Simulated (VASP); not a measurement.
# ZnH8Cl2O4 in VASP: single point with r2SCAN+D3(BJ)

Aim: the single point of ZnH8Cl2O4 with r2SCAN+D3(BJ).

All numbers are computed with VASP 6.6.1; they aren't measurements. Logs are shortened: lines on timing, memory, paths and dates and some standing lists are left out, and cuts for length are marked.

**1. The cell of the first run**

The cell holds a disordered packing, 15 atoms: a = 5.511 Å, b = 5.511 Å, c = 5.511 Å, α = 90.00°, β = 90.00°, γ = 90.00°.

**2. Single point, r2SCAN+D3(BJ)**

POSCAR

```
ZnH8Cl2O4
1.0
    5.5112720000      0.0000000000      0.0000000000
    0.0000000000      5.5112720000      0.0000000000
    0.0000000000      0.0000000000      5.5112720000
O H Zn Cl
4 8 1 2
Direct
    0.2433557988      0.5762734991      0.6033815787
    0.4739014877      0.5483307665      0.1820269441
    0.7529296322      0.7668102754      0.5454094808
    0.0179268960     -0.2360435123      1.0269498584
    0.1055654666      0.4660085730      0.5524495978
    0.1780532697      0.6405962181      0.7557420501
    0.2952494451      0.5636811248      0.1797770097
    0.5236722121      0.4071655327      0.0927553567
    0.8599466693      0.7723988219      0.3997625231
    0.7003464899      0.9267552028      0.5626468808
    0.0593148006     -0.0592603668      1.0504653009
   -0.1211879944     -0.2291485523      0.9126023902
    0.5832773269      0.4519646281      0.5306397507
    0.5634815338      1.1578815199     -0.1607614358
    0.8884337409      0.2481278369      0.3198172763
```

INCAR.step1

```
ALGO = Normal
EDIFF = 1E-5
ENCUT = 580
GGA = PE
GGA_COMPAT = False
ISMEAR = -1
LASPH = True
LCHARG = False
LREAL = False
LWAVE = True
NBANDS = 42
NELM = 120
PREC = Accurate
SIGMA = 0.02
```

INCAR.step2

```
ALGO = Normal
EDIFF = 1E-6
ENCUT = 580
GGA_COMPAT = False
ISIF = 2
ISMEAR = -1
ISTART = 1
IVDW = 12
LASPH = True
LCHARG = False
LMIXTAU = True
LREAL = False
LWAVE = False
METAGGA = R2SCAN
NBANDS = 42
NELM = 120
PREC = Accurate
SIGMA = 0.02
VDW_A1 = 0.49484001
VDW_A2 = 5.73083694
VDW_S6 = 1.0
VDW_S8 = 0.78981345
```

KPOINTS

```
k-points
0
Gamma
  1 1 1
```

Potentials or basis: VASP PAW PBE potentials, release 64 (O, H, Zn, Cl).

The run is started by

```
$ cat potpaw_PBE.64/O/POTCAR potpaw_PBE.64/H/POTCAR potpaw_PBE.64/Zn/POTCAR potpaw_PBE.64/Cl/POTCAR > POTCAR
$ cp INCAR.step1 INCAR
$ mpirun -np 1 vasp_gam > vasp.out
$ cp INCAR.step2 INCAR
$ mpirun -np 1 vasp_gam > vasp.out
```

OUTCAR:

```text
EDIFF = 1E-6
   ENCUT = 580
   ISIF = 2
   ISMEAR = -1
   ISTART = 1
   IVDW = 12
   LASPH = True
   LREAL = False
   METAGGA = R2SCAN
   NELM = 120
   PREC = Accurate
 IVDW          = 12

 ion  position               nearest neighbor table
   1  0.243  0.576  0.603-   6 0.98   5 1.01  13 2.03
   2  0.474  0.548  0.182-   8 0.96   7 0.99  13 2.08
   3  0.753  0.767  0.545-  10 0.93   9 1.00  13 1.97
   4  0.018  0.764  0.027-  12 0.99  11 1.01
   5  0.106  0.466  0.552-   1 1.01
   6  0.178  0.641  0.756-   1 0.98
   7  0.295  0.564  0.180-   2 0.99
   8  0.524  0.407  0.093-   2 0.96
   9  0.860  0.772  0.400-   3 1.00
  10  0.700  0.927  0.563-   3 0.93
  11  0.059  0.941  0.050-   4 1.01
  12  0.879  0.771  0.913-   4 0.99
  13  0.583  0.452  0.531-   3 1.97   1 2.03   2 2.08  15 2.33  14 2.35
  14  0.563  0.158  0.839-  13 2.35
  15  0.888  0.248  0.320-  13 2.33

  LATTYP: Found a simple cubic cell.
 ALAT       =     5.5112720000

  Lattice vectors:

 A1 = (   5.5112720000,   0.0000000000,   0.0000000000)
 A2 = (   0.0000000000,   5.5112720000,   0.0000000000)
 A3 = (   0.0000000000,   0.0000000000,   5.5112720000)

Analysis of symmetry for initial positions (statically):
=====================================================================
 Subroutine PRICEL returns:
 Original cell was already a primitive cell.

 Routine SETGRP: Setting up the symmetry group for a
 simple cubic supercell.

 Subroutine GETGRP returns: Found  1 space group operations
 (whereof  1 operations were pure point group operations)
 out of a pool of 48 trial point group operations.

The static configuration has the point symmetry C_1 .

Analysis of symmetry for dynamics (positions and initial velocities):
=====================================================================
 Subroutine PRICEL returns:
 Original cell was already a primitive cell.

 Routine SETGRP: Setting up the symmetry group for a
 simple cubic supercell.

 Subroutine GETGRP returns: Found  1 space group operations
 (whereof  1 operations were pure point group operations)
[... 113 lines left out ...]
   TEBEG  =    0.0;   TEEND  =   0.0 temperature during run
   PSTRESS=    0.0 pullay stress
   NELECT =      58.0000    total number of electrons
   NUPDOWN=      -1.0000    fix difference up-down
   EMIN   =  10.00;   EMAX   =-10.00  energy-range for DOS
   EFERMI =   0.00;   METHOD = LEGACY
   ISMEAR =    -1;   SIGMA  =   0.02  broadening in eV -4-tet -1-fermi 0-gaus
   EFERMI_NEDOS =   21; number of points for ismear=-14 and -15
   IALGO  =     38    algorithm
   IMIX   =      4    mixing-type and parameters
     AMIX     =   0.40;   BMIX     =  1.00
     AMIX_MAG =   1.60;   BMIX_MAG =  1.00
  volume/ion in A,a.u.               =      11.16        75.31
  Fermi-wavevector in a.u.,A,eV,Ry     =   1.149827  2.172857 17.988276  1.322101
  Thomas-Fermi vector in A             =   2.286494
   LORBIT       =      0    0 simple, 1 ext, 2 COOP (PROOUT), +10 PAW based schemes
   METAGGA = R2SCAN    functional components
   LHFCALC =     F    Hartree Fock is set to
   AEXX    =    0.0000 exact exchange contribution
   IVDW    =    12    specifies the selected vdW correction
   LEPSILON=     F    determine dielectric tensor
   LRPA    =     F    only Hartree local field effects (RPA)
 non-spin polarized calculation
  energy-cutoff  :      580.00
  volume of cell :      167.40
 maximum number of plane-waves:      2689
 NGX is ok and might be reduce to    42

 number of electron      58.0000001 magnetization

 Free energy of the ion-electron system (eV)
  ---------------------------------------------------
  ext. energy  EPLUGINS =         0.00000000
  ---------------------------------------------------
  free energy    TOTEN  =       -87.64923614 eV

  energy without entropy =      -87.64923614  energy(sigma->0) =      -87.64923614

 E-fermi :  -1.2211     XC(G=0):  -8.5134

 val. band max:       -1.7209190073   @ k =   0.0000   0.0000   0.0000
 cond. band min:       2.9065730754   @ k =   0.0000   0.0000   0.0000
 fundamental gap:      4.6274920827
 Fermi energy:        -1.2211155104

 k-point     1 :       0.0000    0.0000    0.0000
  band No.  band energies     occupation
      1     -23.1829      2.00000
      2     -22.5267      2.00000
      3     -22.1881      2.00000
      4     -21.9777      2.00000
      5     -15.3793      2.00000
      6     -14.9388      2.00000
[... 33 lines left out ...]
     40       9.9664      0.00000
     41      10.5145      0.00000
 [bands above 41 left out]

------------------------ aborting loop because EDIFF is reached ----------------------------------------

 Edisp (eV)   -0.53861

 E8    (eV) :    -0.1100

  FORCE on cell =-STRESS in cart. coord.  units (eV):
  Direction    XX          YY          ZZ          XY          YZ          ZX
  --------------------------------------------------------------------------------------
  -------------------------------------------------------------------------------------
  Total       0.52440     2.15804     0.26466    -2.34474     2.60193     0.43196
  in kB       5.01904    20.65450     2.53308   -22.44138    24.90292     4.13426
  external pressure =        9.40 kB  Pullay stress =        0.00 kB

 VOLUME and BASIS-vectors are now :
 -----------------------------------------------------------------------------
  energy-cutoff  :      580.00
  volume of cell :      167.40
      direct lattice vectors                 reciprocal lattice vectors
     5.511272000  0.000000000  0.000000000     0.181446316  0.000000000  0.000000000
     0.000000000  5.511272000  0.000000000     0.000000000  0.181446316  0.000000000
     0.000000000  0.000000000  5.511272000     0.000000000  0.000000000  0.181446316

 POSITION                                       TOTAL-FORCE (eV/Angst)
 -----------------------------------------------------------------------------------
      1.34120      3.17600      3.32540        -1.777836     -0.605398      0.207373
      2.61180      3.02200      1.00320        -1.079827      0.924118      0.919314
      4.14960      4.22610      3.00590         1.890770     -1.976248     -1.031249
      0.09880      4.21037      0.14853        -0.146036      1.616504     -0.515241
      0.58180      2.56830      3.04470         1.165271      0.267842     -0.186403
      0.98130      3.53050      4.16510         0.509253      0.276126      0.262438
      1.62720      3.10660      0.99080         0.748404     -0.094493     -0.386046
      2.88610      2.24400      0.51120        -0.021533     -0.812411     -0.962459
      4.73940      4.25690      2.20320        -0.481625     -0.129919      0.603440
      3.85980      5.10760      3.10090        -1.095426      2.125315      0.617428
      0.32690      5.18467      0.27813        -0.407629     -1.482490     -0.189304
      4.84337      4.24837      5.02960         0.559425      0.050215      0.794147
      3.21460      2.49090      2.92450        -0.420029     -0.492898      0.230255
      3.10550      0.87013      4.62527        -0.081286      0.168214     -0.489064
      4.89640      1.36750      1.76260         0.638104      0.165524      0.125370
 -----------------------------------------------------------------------------------
    total drift:                                0.010150      0.015869      0.011175

  FREE ENERGIE OF THE ION-ELECTRON SYSTEM (eV)
  ---------------------------------------------------
  free  energy   TOTEN  =       -88.1878492242 eV

  energy  without entropy=      -88.1878492242  energy(sigma->0) =      -88.18784922
```

OSZICAR.step1:

```text
N       E                     dE             d eps       ncg     rms          rms(c)
DAV:   1     0.701332681190E+03    0.70133E+03   -0.33500E+04    84   0.163E+03
DAV:   2     0.216090219743E+02   -0.67972E+03   -0.63736E+03    92   0.391E+02
DAV:   3    -0.680213211427E+02   -0.89630E+02   -0.88492E+02    94   0.156E+02
DAV:   4    -0.715630801653E+02   -0.35418E+01   -0.35091E+01   104   0.339E+01
DAV:   5    -0.716180268873E+02   -0.54947E-01   -0.54898E-01   112   0.420E+00    0.166E+01
DAV:   6    -0.656632521640E+02    0.59548E+01   -0.15433E+01   112   0.425E+01    0.817E+00
DAV:   7    -0.657521416261E+02   -0.88889E-01   -0.32671E+00   104   0.876E+00    0.547E+00
DAV:   8    -0.657581232852E+02   -0.59817E-02   -0.47608E-01   120   0.911E+00    0.110E+00
DAV:   9    -0.657401846145E+02    0.17939E-01   -0.88765E-02   128   0.760E+00    0.354E-01
DAV:  10    -0.657442094109E+02   -0.40248E-02   -0.38849E-02   128   0.117E+00    0.210E-01
DAV:  11    -0.657440104494E+02    0.19896E-03   -0.34265E-03   120   0.882E-01    0.868E-02
DAV:  12    -0.657443061644E+02   -0.29572E-03   -0.10885E-03   104   0.250E-01    0.530E-02
DAV:  13    -0.657442972743E+02    0.88902E-05   -0.16001E-04   112   0.850E-02    0.154E-02
DAV:  14    -0.657442966115E+02    0.66276E-06   -0.32443E-05    96   0.691E-02
   1 F= -.65744297E+02 E0= -.65744297E+02  d E =-.325162E-12
```

Wall time 1.7 min (1 thread of Intel Xeon 8481C, shared host); peak memory 0.34 GiB.

What came out:

```
Free energy                : -88.1878 eV
Pressure                   : 0.9 GPa
Largest force              : 2.923 eV/Å
Dispersion energy per atom : -0.036 eV
```

Forces on the atoms (eV/Å):
```
O   -1.778 -0.605  0.207
O   -1.080  0.924  0.919
O    1.891 -1.976 -1.031
O   -0.146  1.617 -0.515
H    1.165  0.268 -0.186
H    0.509  0.276  0.262
H    0.748 -0.094 -0.386
H   -0.022 -0.812 -0.962
H   -0.482 -0.130  0.603
H   -1.095  2.125  0.617
H   -0.408 -1.482 -0.189
H    0.559  0.050  0.794
Zn  -0.420 -0.493  0.230
Cl  -0.081  0.168 -0.489
Cl   0.638  0.166  0.125
```

Caveat: the k points lie up to 1.14 Å⁻¹ apart, too coarse for converged energies, forces and pressures; the atoms stand as in a frame of molecular dynamics; the PAW data sets were made with another functional, which shifts forces and pressure a little.
